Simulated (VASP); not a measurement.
# P2Ir2O7 in VASP: single point with PBE

Aim: the single point of P2Ir2O7 with PBE.

Program: VASP 6.6.1. These are calculated values, not measurements. Logs are shortened: lines on timing, memory, paths and dates and some standing lists are left out, and cuts for length are marked.

## 1. The cell of the first run

The cell holds a slab with vacuum, 11 atoms: a = 5.346 Å, b = 4.712 Å, c = 14.454 Å, α = 90.00°, β = 90.00°, γ = 80.48°.

## 2. Single point, PBE

File INCAR:

```
SYSTEM = P2Ir2O7
  PREC = Accurate
  ENCUT = 520
  EDIFF = 1E-6
  ISMEAR = -1
  SIGMA = 0.05
  LREAL = .False.
  LASPH = .True.
  NELM = 120
  ALGO = Normal
  ISIF = 2
  LWAVE = .False.
  LCHARG = .False.
  GGA = PE
  NBANDS = 54
  GGA_COMPAT = .False.
  NELMDL = -8
```

File KPOINTS:

```
regular mesh
0
Gamma
  3 3 1
  0 0 0
```

File POSCAR:

```
P2Ir2O7
1.0
    5.3460120000      0.0000000000      0.0000000000
    0.7790520000      4.6467280000      0.0000000000
    0.0000000000      0.0000000000     14.4542930000
O Ir P
7 2 2
Direct
    0.8138427393      0.1340885457      0.2232254459
    0.0961375186      0.2919094899      0.0112753353
    0.4426943083      0.8340520469      0.2108595695
    0.8475225129      0.7762055365      0.1103207192
    0.2130450132      0.4225209653      0.2717516519
    0.3498387513      0.7531549081      0.0284886296
    0.5509369735      0.2477874754      0.1040197539
    0.4208481260      0.7271682354      0.3382167499
    0.2156353446      0.5366212526      0.1222224428
    0.9739706541      0.2369189675      0.3064767678
    0.6474691957      0.9802951668      0.1545570579
```

Potentials or basis: VASP PAW PBE potentials, release 64 (O, Ir_sv_GW, P).

On the command line:

```bash
$ cat potpaw_PBE.64/O/POTCAR potpaw_PBE.64/Ir_sv_GW/POTCAR potpaw_PBE.64/P/POTCAR > POTCAR
$ mpirun -np 1 vasp_std > vasp.out
```

OUTCAR:

```text
SYSTEM = P2Ir2O7
   PREC = Accurate
   ENCUT = 520
   EDIFF = 1E-6
   ISMEAR = -1
   LREAL = .False.
   LASPH = .True.
   NELM = 120
   ISIF = 2
   GGA = PE
   NELMDL = -8

 ion  position               nearest neighbor table
   1  0.814  0.134  0.223-  11 1.59  10 1.60
   2  0.096  0.292  0.011-   9 2.13
   3  0.443  0.834  0.211-  11 1.61   8 1.92   9 2.38
   4  0.848  0.776  0.110-  11 1.46   9 2.11
   5  0.213  0.423  0.272-  10 1.74   8 2.18   9 2.23
   6  0.350  0.753  0.028-   9 1.91
   7  0.551  0.248  0.104-  11 1.47   9 2.08
   8  0.421  0.727  0.338-   3 1.92   5 2.18  10 3.13
   9  0.216  0.537  0.122-   6 1.91   7 2.08   4 2.11   2 2.13   5 2.23   3 2.38
  10  0.974  0.237  0.306-   1 1.60   5 1.74   8 3.13
  11  0.647  0.980  0.155-   4 1.46   7 1.47   1 1.59   3 1.61

  LATTYP: Found a simple monoclinic cell.
 ALAT       =     4.7115818071
 B/A-ratio  =     3.0678217193
 C/A-ratio  =     1.1346533328
 COS(beta)  =    -0.1653482911

  Lattice vectors:

 A1 = (   0.7790520000,   4.6467280000,   0.0000000000)
 A2 = (   0.0000000000,   0.0000000000, -14.4542930000)
 A3 = (  -5.3460120000,   0.0000000000,   0.0000000000)

Analysis of symmetry for initial positions (statically):
=====================================================================
 Subroutine PRICEL returns:
 Original cell was already a primitive cell.

 Routine SETGRP: Setting up the symmetry group for a
 simple monoclinic supercell.

 Subroutine GETGRP returns: Found  1 space group operations
 (whereof  1 operations were pure point group operations)
 out of a pool of  4 trial point group operations.

The static configuration has the point symmetry C_1 .

Analysis of symmetry for dynamics (positions and initial velocities):
=====================================================================
 Subroutine PRICEL returns:
 Original cell was already a primitive cell.

 Routine SETGRP: Setting up the symmetry group for a
 simple monoclinic supercell.

 Subroutine GETGRP returns: Found  1 space group operations
 (whereof  1 operations were pure point group operations)
 out of a pool of  4 trial point group operations.

The dynamic configuration has the point symmetry C_1 .

 Subroutine INISYM returns: Found  1 space group operations
 (whereof  1 operations are pure point group operations),
 and found     1 'primitive' translations

----------------------------------------------------------------------------------------

                                     Primitive cell

  volume of cell :     359.0658

  direct lattice vectors                    reciprocal lattice vectors
     5.346012000  0.000000000  0.000000000     0.187055323 -0.031360954  0.000000000
     0.779052000  4.646728000  0.000000000     0.000000000  0.215205194  0.000000000
     0.000000000  0.000000000 14.454293000     0.000000000  0.000000000  0.069183598

  length of vectors
     5.346012000  4.711581807 14.454293000     0.189666031  0.215205194  0.069183598

  position of ions in fractional coordinates (direct lattice)
     0.813842739  0.134088546  0.223225446
     0.096137519  0.291909490  0.011275335
     0.442694308  0.834052047  0.210859570
     0.847522513  0.776205537  0.110320719
     0.213045013  0.422520965  0.271751652
     0.349838751  0.753154908  0.028488630
     0.550936974  0.247787475  0.104019754
     0.420848126  0.727168235  0.338216750
     0.215635345  0.536621253  0.122222443
     0.973970654  0.236918968  0.306476768
     0.647469196  0.980295167  0.154557058

  ion indices of the primitive-cell ions
   primitive index   ion index
                 1           1
                 2           2
                 3           3
                 4           4
                 5           5
                 6           6
                 7           7
                 8           8
                 9           9
                10          10
                11          11

----------------------------------------------------------------------------------------

 KPOINTS: regular mesh

Automatic generation of k-mesh.
 Grid dimensions read from file:
 generate k-points for:    3    3    1

 Generating k-lattice:

  Cartesian coordinates                     Fractional coordinates (reciprocal lattice)
     0.062351774 -0.010453651  0.000000000     0.333333333  0.000000000  0.000000000
     0.000000000  0.071735065  0.000000000     0.000000000  0.333333333  0.000000000
     0.000000000  0.000000000  0.069183598     0.000000000  0.000000000  1.000000000

  Length of vectors
     0.063222010  0.071735065  0.069183598

  Shift w.r.t. Gamma in fractional coordinates (k-lattice)
     0.000000000  0.000000000  0.000000000

 Subroutine IBZKPT returns following result:
 ===========================================

 Found      5 irreducible k-points:

 Following reciprocal coordinates:
            Coordinates               Weight
  0.000000  0.000000  0.000000      1.000000
  0.333333  0.000000  0.000000      2.000000
  0.000000  0.333333  0.000000      2.000000
  0.333333  0.333333  0.000000      2.000000
 -0.333333  0.333333  0.000000      2.000000
   k-points           NKPTS =      5   k-points in BZ     NKDIM =      5   number of bands    NBANDS=     54
   number of dos      NEDOS =    301   number of ions     NIONS =     11
   total plane-waves  NPLWV = 155520
   dimension x,y,z NGX =    40 NGY =   36 NGZ =  108
   dimension x,y,z NGXF=    80 NGYF=   72 NGZF=  216
   ions per type =               7   2   2
   NGX,Y,Z   is equivalent  to a cutoff of  12.44, 12.70, 12.42 a.u.
   NGXF,Y,Z  is equivalent  to a cutoff of  24.88, 25.40, 24.84 a.u.
 SYSTEM =  P2Ir2O7
   PREC   = accura    normal or accurate (medium, high low for compatibility)
   ISTART =      0    job   : 0-new  1-cont  2-samecut
   ICHARG =      2    charge: 1-file 2-atom 10-const
   ISPIN  =      1    spin polarized calculation?
   LNONCOLLINEAR =      F non collinear calculations
   LSORBIT =      F    spin-orbit coupling
   LASPH  =      T    aspherical Exc in radial PAW
   ENCUT  =  520.0 eV  38.22 Ry    6.18 a.u.   9.94  8.76 26.88*2*pi/ulx,y,z
   NELM   =    120;   NELMIN=  2; NELMDL= -8     # of ELM steps
   EDIFF  = 0.1E-05   stopping-criterion for ELM
   LREAL  =      F    real-space projection
   EDIFFG = 0.1E-04   stopping-criterion for IOM
   NSW    =      0    number of steps for IOM
   IBRION =     -1    ionic relax: 0-MD 1-quasi-New 2-CG
   NFREE  =      0    steps in history (QN), initial steepest desc. (CG)
   ISIF   =      2    stress and relaxation
   ISYM   =      2    0-nonsym 1-usesym 2-fastsym
   POTIM  = 0.5000    time-step for ionic-motion
   TEBEG  =    0.0;   TEEND  =   0.0 temperature during run
   PSTRESS=    0.0 pullay stress
   NELECT =      86.0000    total number of electrons
   NUPDOWN=      -1.0000    fix difference up-down
   EMIN   =  10.00;   EMAX   =-10.00  energy-range for DOS
   EFERMI =   0.00;   METHOD = LEGACY
   ISMEAR =    -1;   SIGMA  =   0.05  broadening in eV -4-tet -1-fermi 0-gaus
   EFERMI_NEDOS =   21; number of points for ismear=-14 and -15
   IALGO  =     38    algorithm
   IMIX   =      4    mixing-type and parameters
     AMIX     =   0.40;   BMIX     =  1.00
     AMIX_MAG =   1.60;   BMIX_MAG =  1.00
  volume/ion in A,a.u.               =      32.64       220.28
  Fermi-wavevector in a.u.,A,eV,Ry     =   1.016677  1.921241 14.063417  1.033632
  Thomas-Fermi vector in A             =   2.150034
   LORBIT       =      0    0 simple, 1 ext, 2 COOP (PROOUT), +10 PAW based schemes
   GGA     = PE    functional components
   LHFCALC =     F    Hartree Fock is set to
   AEXX    =    0.0000 exact exchange contribution
   IVDW    =     0    specifies the selected vdW correction
   LEPSILON=     F    determine dielectric tensor
   LRPA    =     F    only Hartree local field effects (RPA)
 non-spin polarized calculation
  energy-cutoff  :      520.00
  volume of cell :      359.07
 maximum number of plane-waves:      9677
   NGX = 19   NGY = 17   NGZ = 53

 number of electron      86.0000009 magnetization

 Free energy of the ion-electron system (eV)
  ---------------------------------------------------
  ext. energy  EPLUGINS =         0.00000000
  ---------------------------------------------------
  free energy    TOTEN  =       -66.02094672 eV

  energy without entropy =      -65.89643272  energy(sigma->0) =      -65.95868972

 E-fermi :  -1.7928     XC(G=0):  -5.1354

 val. band max:       -1.8067209053   @ k =   0.3333   0.3333   0.0000
 cond. band min:      -1.7480517641   @ k =   0.3333   0.0000   0.0000
 fundamental gap:      0.0586691412
 Fermi energy:        -1.7928170312

 k-point     1 :       0.0000    0.0000    0.0000
  band No.  band energies     occupation
      1     -95.2937      2.00000
      2     -92.9456      2.00000
      3     -52.2319      2.00000
      4     -51.9944      2.00000
      5     -51.9273      2.00000
      6     -50.2539      2.00000
[... 46 lines left out ...]
     53       3.6520      0.00000
     54       4.9608      0.00000

 k-point     2 :       0.3333    0.0000    0.0000
  band No.  band energies     occupation
      1     -95.2937      2.00000
      2     -92.9456      2.00000
      3     -52.2318      2.00000
      4     -51.9945      2.00000
      5     -51.9273      2.00000
      6     -50.2538      2.00000
[... 46 lines left out ...]
     53       3.8102      0.00000
     54       4.2471      0.00000

 k-point     3 :       0.0000    0.3333    0.0000
  band No.  band energies     occupation
      1     -95.2937      2.00000
      2     -92.9456      2.00000
      3     -52.2318      2.00000
      4     -51.9944      2.00000
      5     -51.9274      2.00000
      6     -50.2538      2.00000
[... 46 lines left out ...]
     53       3.7140      0.00000
     54       4.3534      0.00000

 k-point     4 :       0.3333    0.3333    0.0000
  band No.  band energies     occupation
      1     -95.2937      2.00000
      2     -92.9456      2.00000
      3     -52.2319      2.00000
      4     -51.9945      2.00000
      5     -51.9273      2.00000
      6     -50.2538      2.00000
[... 46 lines left out ...]
     53       3.9265      0.00000
     54       4.2722      0.00000

 k-point     5 :      -0.3333    0.3333    0.0000
  band No.  band energies     occupation
      1     -95.2937      2.00000
      2     -92.9457      2.00000
      3     -52.2319      2.00000
      4     -51.9945      2.00000
      5     -51.9274      2.00000
      6     -50.2538      2.00000
[... 46 lines left out ...]
     53       3.9509      0.00000
     54       4.3876      0.00000

------------------------ aborting loop because EDIFF is reached ----------------------------------------

  FORCE on cell =-STRESS in cart. coord.  units (eV):
  Direction    XX          YY          ZZ          XY          YZ          ZX
  --------------------------------------------------------------------------------------
  -------------------------------------------------------------------------------------
  Total      -10.2435667     -5.3233921     -3.5818494     -3.6583716     -1.1062632      0.2168467
  in kB      -45.7075292    -23.7533573    -15.9824688    -16.3239165     -4.9362258      0.9675855
  external PRESSURE =     -28.4811184 kB  Pullay stress =       0.0000000 kB

 VOLUME and BASIS-vectors are now :
 -----------------------------------------------------------------------------
  energy-cutoff  :      520.00
  volume of cell :      359.07
      direct lattice vectors                 reciprocal lattice vectors
     5.346012000  0.000000000  0.000000000     0.187055323 -0.031360954  0.000000000
     0.779052000  4.646728000  0.000000000     0.000000000  0.215205194  0.000000000
     0.000000000  0.000000000 14.454293000     0.000000000  0.000000000  0.069183598

 POSITION                                       TOTAL-FORCE (eV/Angst)
 -----------------------------------------------------------------------------------
      4.45528      0.62307      3.22657         2.234929      0.889077      3.138759
      0.74137      1.35642      0.16298         1.063939      1.512131      4.006699
      3.01642      3.87561      3.04783         0.494472      0.741696     -1.504567
      5.13557      3.60682      1.59461         1.709412     -2.506645     -1.064882
      1.46811      1.96334      3.92798        -2.080195     -0.752196     -0.598544
      2.45699      3.49971      0.41178        -1.325060     -0.692427      2.570822
      3.13835      1.15140      1.50353        -2.252222      2.161145     -1.457925
      2.81636      3.37895      4.88868        -1.073570     -0.253300      0.859395
      1.57084      2.49353      1.76664         0.261226     -0.951446     -7.402791
      5.39143      1.10090      4.42990         1.515320      0.342092      0.889764
      4.22508      4.55516      2.23401        -0.548251     -0.490127      0.563269
 -----------------------------------------------------------------------------------
    total drift:                                0.000777      0.001042      0.000067

  FREE ENERGIE OF THE ION-ELECTRON SYSTEM (eV)
  ---------------------------------------------------
  free  energy   TOTEN  =       -66.0209467224 eV

  energy  without entropy=      -65.8964327169  energy(sigma->0) =      -65.95868972
```

It took 4.7 min on 1 thread of AMD EPYC 7R13 (Zen 3), shared host; peak memory 0.41 GiB.

What came out:

```yaml
Free_energy: -66.0209 eV
Largest_force: 7.468 eV/Å
Band_gap_on_the_k_mesh: 0.06 eV (least direct gap 0.09 eV)
```

Forces on the atoms (eV/Å):
```
O    2.235  0.889  3.139
O    1.064  1.512  4.007
O    0.494  0.742 -1.505
O    1.709 -2.507 -1.065
O   -2.080 -0.752 -0.599
O   -1.325 -0.692  2.571
O   -2.252  2.161 -1.458
Ir  -1.074 -0.253  0.859
Ir   0.261 -0.951 -7.403
P    1.515  0.342  0.890
P   -0.548 -0.490  0.563
```

Levels at points of the mesh, in eV from the valence-band top:
```csv
k point,band 40,band 41,band 42,band 43,band 44,band 45,band 46,band 47
"(0.00, 0.00, 0.00)",-0.53,-0.40,-0.38,-0.08,0.06,0.19,0.45,0.94
```

Caveat: the k points lie up to 0.45 Å⁻¹ apart; there is no dipole correction, which matters where the two faces differ; spin-orbit coupling is left out, which moves the levels of the heavy elements.
